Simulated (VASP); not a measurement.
Wanted: the native input for a VASP 6.6.1 run.

```
Task                               : single point
Functional                         : PBE0
Potentials or basis                : VASP PAW PBE potentials, release 64 (Hf_pv, Mg, O)
Cutoff                             : 520 eV
k mesh                             : 1 × 1 × 1
Occupations                        : fermi-dirac, width 0.01 eV
Spin                               : no spin polarisation
Dipole correction                  : no
Grid for exact exchange (PRECFOCK) : Fast
Further INCAR settings             : ALGO = Normal; EDIFF = 1e-06; NBANDS = 98
Share of exact exchange            : 0.25
```

System: Hf7MgO15 (a cell with a defect).

```xyz
23
Lattice="-3.6048 3.6048 5.2647 3.6048 -3.6048 5.2647 3.6048 3.6048 -5.2647" Properties=species:S:1:pos:R:3 pbc="T T T"
Hf    1.8030    1.9935   -2.6514
Hf    1.6087   -1.7474    2.8976
Hf   -1.9617    1.8592    2.8827
Hf   -0.3478   -0.1028   -0.1039
Hf    3.6808    0.1640    0.3033
Hf   -0.0473    3.9173    0.2893
Hf   -0.1604    0.1173    5.1143
Mg    1.8923    2.0709    2.7132
O     3.3332    1.7366   -1.1944
O     4.2013   -2.7927    3.6890
O     3.3981    1.7963    4.0813
O     1.4994    3.5186   -1.1949
O     0.4491    0.7414    3.2516
O    -1.2155    2.4429    4.7198
O     1.5749    3.6036    4.0757
O     2.9592   -0.5571    2.0535
O     5.5200    0.3250    1.4455
O     1.7993    3.8655    1.4027
O     2.7352   -0.2870    7.3339
O    -1.3415    2.6023   -0.5427
O     3.6395    2.0549    1.3944
O     0.0940    5.7677    1.4337
O     1.1480    1.4505    5.9823
```

The input as run:

POSCAR

```
Hf7MgO15
1.0
   -3.6047748000      3.6047748000      5.2647067900
    3.6047748000     -3.6047748000      5.2647067900
    3.6047748000      3.6047748000     -5.2647067900
Hf Mg O
7 1 15
Direct
    0.0247033600     -0.0017274600      0.5265922900
    0.0328152100      0.4983209200     -0.0192447700
    0.5316525800      0.0016840800     -0.0142158300
   -0.0241344400     -0.0581149900     -0.0625099300
    0.0515494300      0.5393487400      0.5332894300
    0.5708192500      0.0209114100      0.5367771600
    0.5019916600      0.4634732600     -0.0059737200
    0.5449213300      0.5201517300      0.5497190300
    0.1274423200      0.3488927100      0.7032040600
   -0.0370128900      0.9330938200      0.1953707400
    0.6367566100      0.8589437400      0.7204897700
    0.3745654700      0.0944957000      0.6960171100
    0.4116513800      0.3711067500      0.1651363700
    0.7870936800      0.2796585400      0.1702511600
    0.8869230600      0.6055276400      0.7182885800
    0.1177604700      0.6054772100      0.3331821200
    0.1823600300      0.9029321700      0.8107202800
    0.6693814100      0.3827871400      0.7857272700
    0.6567091100      1.0759020000      0.3395714700
    0.3094124600     -0.2376113700      0.1748901000
    0.4174502200      0.6372454300      0.7898395000
    0.9361663700      0.1491999700      0.8130446300
    0.7693400900      0.7273914500      0.3604284700
```

INCAR.step1

```
PREC = Accurate ; ENCUT = 520
EDIFF = 1E-5 ; ISMEAR = -1
SIGMA = 0.01 ; LREAL = F
LASPH = T ; NELM = 120
ALGO = Normal ; ISIF = 2
LWAVE = T ; LCHARG = F
NBANDS = 98 ; GGA = PE
GGA_COMPAT = F
```

INCAR.step2

```
PREC = Accurate ; ENCUT = 520
EDIFF = 1E-6 ; ISMEAR = -1
SIGMA = 0.01 ; LREAL = F
LASPH = T ; NELM = 120
ALGO = Normal ; ISIF = 2
LWAVE = F ; LCHARG = F
GGA = PE ; LHFCALC = T
AEXX = 0.25 ; PRECFOCK = Fast
NBANDS = 98 ; ISTART = 1
GGA_COMPAT = F
```

KPOINTS

```
Automatic mesh
0
Gamma
  1 1 1
```

Potentials or basis: VASP PAW PBE potentials, release 64 (Hf_pv, Mg, O).

Launch:

```sh
$ cat potpaw_PBE.64/Hf_pv/POTCAR potpaw_PBE.64/Mg/POTCAR potpaw_PBE.64/O/POTCAR > POTCAR
$ cp INCAR.step1 INCAR
$ mpirun -np 1 vasp_gam > vasp.out
$ cp INCAR.step2 INCAR
$ mpirun -np 1 vasp_gam > vasp.out
```

Results of the run:

The pressure is -11.2 GPa and the largest force is 0.608 eV/Å.

Caveat: the k points lie up to 1.06 Å⁻¹ apart, too coarse for converged energies, forces and pressures; the PAW data sets were made with another functional, which shifts forces and pressure a little.

Wall time 2.9 min on 1 thread of Intel Xeon 8481C (shared host), peak memory 0.48 GiB.
